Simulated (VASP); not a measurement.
# SnSe (Fm-3m) in VASP: a series of runs, part 2 of 2

VASP 6.6.1. The steps go on from the part before.

## 3. Relaxation of cell and atoms, LDA, target pressure 15 GPa, at which the enthalpy is minimised

This run uses another cell than the first one, of 21.56 Å³/atom.

INCAR reads:

```
SYSTEM = SnSe
PREC     = Accurate       ! precision mode
ENCUT    = 500            ! plane-wave cutoff, eV
EDIFF    = 1E-7           ! SCF threshold, eV
ISMEAR   = 0              ! smearing method
SIGMA    = 0.01           ! smearing width, eV
LREAL    = .FALSE.        ! projectors in reciprocal space
LASPH    = .TRUE.         ! aspherical terms in the spheres
NELM     = 120            ! most SCF steps
ALGO     = Normal         ! electronic algorithm
ISIF     = 3              ! what is computed and relaxed
LWAVE    = .FALSE.        ! write WAVECAR
LCHARG   = .FALSE.        ! write CHGCAR
IBRION   = 2              ! ionic algorithm
NSW      = 80             ! ionic steps
EDIFFG   = -0.001         ! ionic threshold
PSTRESS  = 150.0        
GGA_COMPAT= .FALSE.      
NELMIN   = 4
```

KPOINTS reads:

```
regular mesh
0
G
  12 12 12
  0 0 0
```

POSCAR reads:

```
SnSe
1.0
    0.0000000000      2.7831865459      2.7831865459
    2.7831865459      0.0000000000      2.7831865459
    2.7831865459      2.7831865459      0.0000000000
Sn Se
1 1
Direct
    0.0000000000      0.0000000000      0.0000000000
    0.5000000000      0.5000000000      0.5000000000
```

Potentials or basis: VASP PAW LDA potentials, release 64 (Sn_d, Se).

Launch:

```console
cat potpaw_LDA.64/Sn_d/POTCAR potpaw_LDA.64/Se/POTCAR > POTCAR
mpirun -np 1 vasp_std > vasp.out
```

OUTCAR:

```text
SYSTEM = SnSe
   PREC = Accurate
   ENCUT = 500
   EDIFF = 1E-7
   ISMEAR = 0
   LREAL = .FALSE.
   LASPH = .TRUE.
   NELM = 120
   ISIF = 3
   IBRION = 2
   NSW = 80
   EDIFFG = -0.001
   PSTRESS = 150.0
   NELMIN = 4

 ion  position               nearest neighbor table
   1  0.000  0.000  0.000-   2 2.78   2 2.78   2 2.78   2 2.78   2 2.78   2 2.78
   2  0.500  0.500  0.500-   1 2.78   1 2.78   1 2.78   1 2.78   1 2.78   1 2.78

  LATTYP: Found a face centered cubic cell.
 ALAT       =     5.5663730918

  Lattice vectors:

 A1 = (   0.0000000000,   2.7831865459,   2.7831865459)
 A2 = (   2.7831865459,   0.0000000000,   2.7831865459)
 A3 = (   2.7831865459,   2.7831865459,   0.0000000000)

Analysis of symmetry for initial positions (statically):
=====================================================================
 Subroutine PRICEL returns:
 Original cell was already a primitive cell.

 Routine SETGRP: Setting up the symmetry group for a
 face centered cubic supercell.

 Subroutine GETGRP returns: Found 48 space group operations
 (whereof 48 operations were pure point group operations)
 out of a pool of 48 trial point group operations.

The static configuration has the point symmetry O_h .

Analysis of symmetry for dynamics (positions and initial velocities):
=====================================================================
 Subroutine PRICEL returns:
 Original cell was already a primitive cell.

 Routine SETGRP: Setting up the symmetry group for a
 face centered cubic supercell.

 Subroutine GETGRP returns: Found 48 space group operations
 (whereof 48 operations were pure point group operations)
 out of a pool of 48 trial point group operations.

The dynamic configuration has the point symmetry O_h .

 Subroutine INISYM returns: Found 48 space group operations
 (whereof 48 operations are pure point group operations),
[... 133 lines left out ...]
 NGX is ok and might be reduce to    30

--------------------------------------- Ionic step        1  -------------------------------------------

 number of electron      20.0000008 magnetization

 Free energy of the ion-electron system (eV)
  ---------------------------------------------------
  ext. energy  EPLUGINS =         0.00000000
  ---------------------------------------------------
  free energy    TOTEN  =        -9.16280015 eV

  energy without entropy =       -9.16280015  energy(sigma->0) =       -9.16280015

------------------------ aborting loop because EDIFF is reached ----------------------------------------

  FORCE on cell =-STRESS in cart. coord.  units (eV):
  Direction    XX          YY          ZZ          XY          YZ          ZX
  --------------------------------------------------------------------------------------
  -------------------------------------------------------------------------------------
  Total        4.0587767      4.0587767      4.0587767      0.0000000     -0.0000000      0.0000000
  in kB      150.8164782    150.8164782    150.8164782      0.0000000     -0.0000000      0.0000000
  external PRESSURE =       0.8164782 kB  Pullay stress =     150.0000000 kB
[... 101 lines left out ...]
--------------------------------------- Ionic step        4  -------------------------------------------

 number of electron      20.0000008 magnetization

 Free energy of the ion-electron system (eV)
  ---------------------------------------------------
  ext. energy  EPLUGINS =         0.00000000
  ---------------------------------------------------
  free energy    TOTEN  =        -9.16603502 eV

  energy without entropy =       -9.16603502  energy(sigma->0) =       -9.16603502

 E-fermi :   8.7505     XC(G=0): -10.9597

 val. band max:        8.6954447526   @ k =  -0.2500   0.1667   0.0000
 cond. band min:       8.8065495124   @ k =  -0.4167   0.0833   0.0000
 fundamental gap:      0.1111047598
 Fermi energy:         8.7505143760

 k-point     1 :       0.0000    0.0000    0.0000
  band No.  band energies     occupation
      1     -13.2213      2.00000
      2     -13.2213      2.00000
      3     -13.2051      2.00000
      4     -13.2051      2.00000
      5     -13.2051      2.00000
      6      -7.3413      2.00000
      7       4.1276      2.00000
      8       5.4869      2.00000
      9       5.4869      2.00000
     10       5.4869      2.00000
     11      13.5112      0.00000
     12      13.5112      0.00000
     13      13.5112      0.00000
     14      13.9457      0.00000
[... 377 lines left out ...]
      1     -13.2582      2.00000
      2     -13.2371      2.00000
      3     -13.1969      2.00000
      4     -13.1791      2.00000
      5     -13.1723      2.00000
      6      -5.6303      2.00000
      7      -0.8020      2.00000
      8       3.8303      2.00000
      9       5.2948      2.00000
     10       7.3579      2.00000
     11       9.9318      0.00000
     12      10.2641      0.00000
     13      12.7688      0.00000
     14      16.1399      0.00000

 [... further k-points ...]

------------------------ aborting loop because EDIFF is reached ----------------------------------------

  FORCE on cell =-STRESS in cart. coord.  units (eV):
  Direction    XX          YY          ZZ          XY          YZ          ZX
  --------------------------------------------------------------------------------------
  -------------------------------------------------------------------------------------
  Total        4.0409933      4.0409933      4.0409933      0.0000000     -0.0000000     -0.0000000
  in kB      150.0358593    150.0358593    150.0358593      0.0000000     -0.0000000     -0.0000000
  external PRESSURE =       0.0358593 kB  Pullay stress =     150.0000000 kB
[... 21 lines left out ...]
  energy  without entropy=       -9.1660350159  energy(sigma->0) =       -9.16603502

  enthalpy is  TOTEN    =        -5.1260075800 eV   P V=        4.0400274359

 reached required accuracy - stopping structural energy minimisation
```

OSZICAR:

```text
N       E                     dE             d eps       ncg     rms          rms(c)
DAV:   1     0.131928829522E+03    0.13193E+03   -0.10026E+04  2058   0.186E+03
DAV:   2     0.191347747602E+01   -0.13002E+03   -0.12730E+03  2202   0.404E+02
DAV:   3    -0.904256601548E+01   -0.10956E+02   -0.10859E+02  2634   0.101E+02
[... 26 lines left out ...]
       N       E                     dE             d eps       ncg     rms          rms(c)
DAV:   1    -0.916603590347E+01    0.29391E-03   -0.19821E-05  2592   0.823E-02    0.542E-03
DAV:   2    -0.916603518837E+01    0.71510E-06   -0.12447E-06  2442   0.220E-02    0.226E-03
DAV:   3    -0.916603501952E+01    0.16885E-06   -0.49856E-07  1644   0.131E-02    0.335E-04
DAV:   4    -0.916603501593E+01    0.35911E-08   -0.45640E-08  1044   0.232E-03
   4 F= -.51260076E+01 E0= -.51260076E+01  d E =-.110376E-04
```

CONTCAR:

```text
SnSe
   1.00000000000000
     0.0000000000000000    2.7839272414101335    2.7839272414101335
     2.7839272414101335   -0.0000000000000000    2.7839272414101335
     2.7839272414101335    2.7839272414101335    0.0000000000000000
  Sn              Se
     1     1
Direct
     0.0000000000000000    0.0000000000000000    0.0000000000000000
     0.5000000000000000    0.5000000000000000    0.5000000000000000

  0.00000000E+00  0.00000000E+00  0.00000000E+00
  0.00000000E+00  0.00000000E+00  0.00000000E+00
```

Wall time 94 s (1 thread of Intel Xeon (Emerald Rapids), shared host); peak memory 0.19 GiB.

Results:

* Free energy: -9.1660 eV
* Relaxed volume: 21.58 Å³/atom
* Relaxed cell: a = 3.937 Å, b = 3.937 Å, c = 3.937 Å, α = 60.00°, β = 60.00°, γ = 60.00°
* Space group after relaxing (to 0.1 Å): Fm-3m (No. 225)
* Energy change on relaxing (the run minimises the enthalpy): -1.6 meV/atom
* Ionic steps: 4
* Pressure after relaxing: 15.0 GPa
* Band gap on the k mesh: 0.11 eV (least direct gap 0.39 eV)

The path:
| step | energy change (eV) | largest force (eV/Å) | pressure (GPa) | volume (Å³) |
| --- | --- | --- | --- | --- |
| 1 | 0.0000 | 0.0000 | 15.08 | 43.12 |
| 2 | -0.0064 | 0.0000 | 14.91 | 43.19 |
| 3 | -0.0035 | 0.0000 | 14.99 | 43.16 |
| 4 | -0.0032 | 0.0000 | 15.00 | 43.15 |

Final structure:
```
Sn Se
1.0
     0.00000    2.78393    2.78393
     2.78393    0.00000    2.78393
     2.78393    2.78393    0.00000
Sn Se
1 1
Direct
  0.00000 0.00000 0.00000
  0.50000 0.50000 0.50000
```

Caveat: the cell is relaxed towards a set pressure, so the run minimises the enthalpy, not the energy; semilocal functionals underestimate gaps, and a narrow one can read as zero; spin-orbit coupling is left out, which moves the levels of the heavy elements. A k mesh can miss the band edges.

## 4. Single point, LDA

This run uses another cell than the first one, of 22.78 Å³/atom.

INCAR reads:

```
SYSTEM = SnSe
PREC = Accurate
ENCUT = 500
EDIFF = 1E-6
ISMEAR = 0
SIGMA = 0.01
LREAL = .False.
LASPH = .True.
NELM = 120
ALGO = Normal
ISIF = 2
LWAVE = .False.
LCHARG = .False.
GGA = CA
NBANDS = 17
GGA_COMPAT = .False.
```

KPOINTS reads:

```
regular mesh
0
Gamma
  12 12 12
  0 0 0
```

POSCAR reads:

```
SnSe
1.0
    0.0000000000      2.8349289256      2.8349289256
    2.8349289256      0.0000000000      2.8349289256
    2.8349289256      2.8349289256      0.0000000000
Sn Se
1 1
Direct
    0.0000000000      0.0000000000      0.0000000000
    0.5000000000      0.5000000000      0.5000000000
```

Launch:

```console
cat potpaw_LDA.64/Sn_d/POTCAR potpaw_LDA.64/Se/POTCAR > POTCAR
mpirun -np 1 vasp_std > vasp.out
```

It took 30 s on 1 thread of Intel Xeon (Emerald Rapids), shared host; peak memory 0.19 GiB.

It converged, with:

```
Free energy            : -9.3469 eV
Pressure               : 9.2 GPa
Band gap on the k mesh : 0.12 eV (least direct gap 0.31 eV)
```

Levels at points of the mesh, in eV from the valence-band top:
| k point | band 8 | band 9 | band 10 | band 11 | band 12 | band 13 |
| --- | --- | --- | --- | --- | --- | --- |
| (0.00, 0.00, 0.00) | -2.95 | -2.95 | -2.95 | 4.67 | 4.67 | 4.67 |
| (0.50, 0.00, 0.00) | -2.63 | -2.63 | -0.47 | 0.79 | 0.79 | 1.05 |
| (0.50, 0.50, 0.00) | -6.42 | -4.78 | -4.78 | 2.10 | 6.08 | 6.08 |

Caveat: the cell stands under pressure; semilocal functionals underestimate gaps, and a narrow one can read as zero; spin-orbit coupling is left out, which moves the levels of the heavy elements.

## 5. Relaxation of cell and atoms, LDA, target pressure 20 GPa, at which the enthalpy is minimised

This run uses another cell than the first one, of 20.74 Å³/atom.

INCAR reads:

```
SYSTEM = SnSe
PREC     = Accurate       ! precision mode
ENCUT    = 500            ! plane-wave cutoff, eV
EDIFF    = 1E-7           ! SCF threshold, eV
ISMEAR   = 0              ! smearing method
SIGMA    = 0.01           ! smearing width, eV
LREAL    = .FALSE.        ! projectors in reciprocal space
LASPH    = .TRUE.         ! aspherical terms in the spheres
NELM     = 120            ! most SCF steps
ALGO     = Normal         ! electronic algorithm
ISIF     = 3              ! what is computed and relaxed
LWAVE    = .FALSE.        ! write WAVECAR
LCHARG   = .FALSE.        ! write CHGCAR
IBRION   = 2              ! ionic algorithm
NSW      = 80             ! ionic steps
EDIFFG   = -0.001         ! ionic threshold
PSTRESS  = 200.0        
GGA_COMPAT= .FALSE.      
NELMIN   = 4
```

KPOINTS reads:

```
Automatic mesh
0
G
  12 12 12
  0 0 0
```

POSCAR reads:

```
SnSe
1.0
    0.0000000000      2.7475116077      2.7475116077
    2.7475116077      0.0000000000      2.7475116077
    2.7475116077      2.7475116077      0.0000000000
Sn Se
1 1
Direct
    0.0000000000      0.0000000000      0.0000000000
    0.5000000000      0.5000000000      0.5000000000
```

Launch:

```console
cat potpaw_LDA.64/Sn_d/POTCAR potpaw_LDA.64/Se/POTCAR > POTCAR
mpirun -np 1 vasp_std > vasp.out
```

It took 63 s on 1 thread of Intel Xeon (Emerald Rapids), shared host; peak memory 0.17 GiB.

It converged, with:

```
Free energy                                                : -8.9865 eV
Relaxed volume                                             : 20.75 Å³/atom
Relaxed cell                                               : a = 3.886 Å, b = 3.886 Å, c = 3.886 Å, α = 60.00°, β = 60.00°, γ = 60.00°
Space group after relaxing (to 0.1 Å)                      : Fm-3m (No. 225)
Energy change on relaxing (the run minimises the enthalpy) : -1.5 meV/atom
Ionic steps                                                : 3
Pressure after relaxing                                    : 20.0 GPa
Band gap on the k mesh                                     : 0.13 eV (least direct gap 0.46 eV)
```

The path:
```
step  energy change (eV)  largest force (eV/Å)  pressure (GPa)  volume (Å³)
   1              0.0000                0.0000           20.06        41.48
   2             -0.0060                0.0000           19.92        41.53
   3             -0.0031                0.0000           19.99        41.51
```

Final structure:
```yaml
crystal:
  lattice:
    - [0.00000, 2.74805, 2.74805]
    - [2.74805, 0.00000, 2.74805]
    - [2.74805, 2.74805, 0.00000]
  atoms:
    - { symbol: Sn, position: [0.00000, 0.00000, 0.00000] }
    - { symbol: Se, position: [0.50000, 0.50000, 0.50000] }
```

Levels at points of the mesh, in eV from the valence-band top:
| k point | band 6 | band 7 | band 8 | band 9 | band 10 | band 11 | band 12 | band 13 | band 14 |
| --- | --- | --- | --- | --- | --- | --- | --- | --- | --- |
| (0.00, 0.00, 0.00) | -16.43 | -4.40 | -3.37 | -3.37 | -3.37 | 4.95 | 4.95 | 4.95 | 5.17 |
| (0.50, 0.00, 0.00) | -14.76 | -10.17 | -3.00 | -3.00 | -0.66 | 0.57 | 0.57 | 1.42 | 8.67 |
| (0.50, 0.50, 0.00) | -14.09 | -7.95 | -6.58 | -5.42 | -5.42 | 1.63 | 6.60 | 6.60 | 7.45 |

Caveat: the cell is relaxed towards a set pressure, so the run minimises the enthalpy, not the energy; semilocal functionals underestimate gaps, and a narrow one can read as zero; spin-orbit coupling is left out, which moves the levels of the heavy elements. A k mesh can miss the band edges.

## 6. Relaxation of cell and atoms, LDA, target pressure 6 GPa, at which the enthalpy is minimised

This run uses another cell than the first one, of 25.57 Å³/atom.

INCAR reads:

```
SYSTEM = SnSe
ALGO     = Normal         ! electronic algorithm
EDIFF    = 1E-7           ! SCF threshold, eV
EDIFFG   = -0.001         ! ionic threshold
ENCUT    = 500            ! plane-wave cutoff, eV
GGA      = CA             ! functional
GGA_COMPAT= .FALSE.      
IBRION   = 2              ! ionic algorithm
ISIF     = 3              ! what is computed and relaxed
ISMEAR   = 0              ! smearing method
LASPH    = .TRUE.         ! aspherical terms in the spheres
LCHARG   = .FALSE.        ! write CHGCAR
LREAL    = .FALSE.        ! projectors in reciprocal space
LWAVE    = .FALSE.        ! write WAVECAR
NELM     = 120            ! most SCF steps
NELMIN   = 4            
NSW      = 80             ! ionic steps
PREC     = Accurate       ! precision mode
PSTRESS  = 60.0         
SIGMA    = 0.01           ! smearing width, eV
```

KPOINTS reads:

```
k-points
0
G
  8 8 8
  0 0 0
```

POSCAR reads:

```
SnSe
1.0
    0.0000000000      2.9462619149      2.9462619149
    2.9462619149      0.0000000000      2.9462619149
    2.9462619149      2.9462619149      0.0000000000
Sn Se
1 1
Direct
    0.0000000000      0.0000000000      0.0000000000
    0.5000000000      0.5000000000      0.5000000000
```

Potentials or basis: VASP PAW LDA potentials, release 64 (Sn_d, Se).

Launch:

```console
cat potpaw_LDA.64/Sn_d/POTCAR potpaw_LDA.64/Se/POTCAR > POTCAR
mpirun -np 1 vasp_std > vasp.out
```

It took 52 s on 1 thread of Intel Xeon 8481C, shared host; peak memory 0.17 GiB.

It converged, with:

```yaml
Free_energy: -9.4390 eV
Relaxed_volume: 23.59 Å³/atom
Relaxed_cell: a = 4.056 Å, b = 4.056 Å, c = 4.056 Å, α = 60.00°, β = 60.00°, γ = 60.00°
Space_group_after_relaxing_to_0.1_Å: Fm-3m (No. 225)
Energy_change_on_relaxing_the_run_minimises_the_enthalpy: +35.4 meV/atom
Ionic_steps: 6
Pressure_after_relaxing: 6.0 GPa
Band_gap_on_the_k_mesh: 0.64 eV (least direct gap 0.79 eV)
```

The path:
```csv
step,energy change (eV),largest force (eV/Å),pressure (GPa),volume (Å³)
1,0.0000,0.0000,0.11,51.15
2,0.2161,0.0000,11.65,44.50
3,0.0698,0.0000,5.95,47.21
4,0.0727,0.0000,6.08,47.13
5,0.0698,0.0000,5.96,47.21
6,0.0708,0.0000,6.00,47.18
```

Final structure:
```
Sn Se
1.0
     0.00000    2.86797    2.86797
     2.86797    0.00000    2.86797
     2.86797    2.86797    0.00000
Sn Se
1 1
Cartesian
  2.8680 0.0000 2.8680
  2.8680 2.8680 2.8680
```

Levels at points of the mesh, in eV from the valence-band top:
```tsv
k point	band 8	band 9	band 10	band 11	band 12	band 13
(0.00, 0.00, 0.00)	-2.68	-2.68	-2.68	4.70	4.70	4.70
(0.50, 0.00, 0.00)	-2.37	-2.37	-0.28	1.00	1.00	1.05
(0.50, 0.50, 0.00)	-6.23	-4.43	-4.43	2.40	6.03	6.03
```

Caveat: the cell is relaxed towards a set pressure, so the run minimises the enthalpy, not the energy; semilocal functionals underestimate gaps, and a narrow one can read as zero; spin-orbit coupling is left out, which moves the levels of the heavy elements. Zero-point motion and thermal expansion aren't in these numbers.

## 7. Summary

```tsv
task	cell	k mesh	gap on the mesh (eV)	pressure (GPa)
relaxation of cell and atoms	relaxed to 30 GPa from a = 3.801 Å, angles 60.0°, 2 atoms	12 × 12 × 12	none	30.0
relaxation of cell and atoms	relaxed to 15 GPa from a = 3.936 Å, angles 60.0°, 2 atoms	12 × 12 × 12	0.11	15.0
single point	a = 4.009 Å, angles 60.0°, 2 atoms	12 × 12 × 12	0.12	9.2
relaxation of cell and atoms	relaxed to 20 GPa from a = 3.886 Å, angles 60.0°, 2 atoms	12 × 12 × 12	0.13	20.0
relaxation of cell and atoms	relaxed to 6 GPa from a = 4.167 Å, angles 60.0°, 2 atoms	8 × 8 × 8	0.64	6.0
```

Alike in all rows: level LDA; potentials or basis VASP PAW LDA potentials, release 64 (Sn_d, Se); no spin polarisation; cutoff (eV) 500; smearing gaussian 0.01 eV.

Caveats: semilocal functionals underestimate gaps, and a narrow one can read as zero; spin-orbit coupling is left out, which moves the levels of the heavy elements; the cell is relaxed towards a set pressure, so the run minimises the enthalpy, not the energy (at least some runs); the cell stands under pressure (at least some runs).

Total energies depend on the potentials used, so only differences within one code and one set of settings carry meaning.

The gap in the log of VASP goes by the Fermi energy; the results here count the filled bands.